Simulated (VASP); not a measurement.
## FrBr: single point with PBEsol

Crystal: FrBr.

```xyz
2
Lattice="0.0000 4.0201 4.0201 4.0201 0.0000 4.0201 4.0201 4.0201 0.0000" Properties=species:S:1:pos:R:3 pbc="T T T"
Fr    4.0201    4.0201    4.0201
Br    0.0000    0.0000    0.0000
```

```
Program                : VASP 6.6.1
Task                   : single point
Functional             : PBEsol
Potentials or basis    : VASP PAW PBE potentials, release 64 (Fr_sv, Br)
Cutoff                 : 500 eV
k mesh                 : 4 × 4 × 4
Occupations            : gaussian, width 0.05 eV
Spin                   : no spin polarisation
Dipole correction      : no
Further INCAR settings : ALGO = Normal; EDIFF = 1e-06; NBANDS = 15
```

The pressure is -1.6 GPa and the band gap on the k mesh is 3.44 eV.

Levels at points of the mesh, in eV from the valence-band top:
```tsv
k point	band 4	band 5	band 6	band 7	band 8	band 9	band 10	band 11	band 12	band 13
(0.00, 0.00, 0.00)	-5.62	-5.62	0.00	0.00	0.00	3.44	6.33	6.33	6.33	7.02
(0.50, 0.00, 0.00)	-5.63	-5.63	-0.46	-0.19	-0.19	5.83	6.25	7.61	7.61	8.44
(0.50, 0.50, 0.00)	-5.69	-5.69	-0.09	-0.03	-0.03	5.15	5.56	7.46	7.52	7.83
```

Wall time 11 s on 1 thread of Intel(R) Xeon(R) 6975P-C (Granite Rapids), on a shared host, peak memory 0.25 GiB.

Caveat: the PAW data sets were made with another functional, which shifts forces and pressure a little; spin-orbit coupling is left out, which moves the levels of the heavy elements.
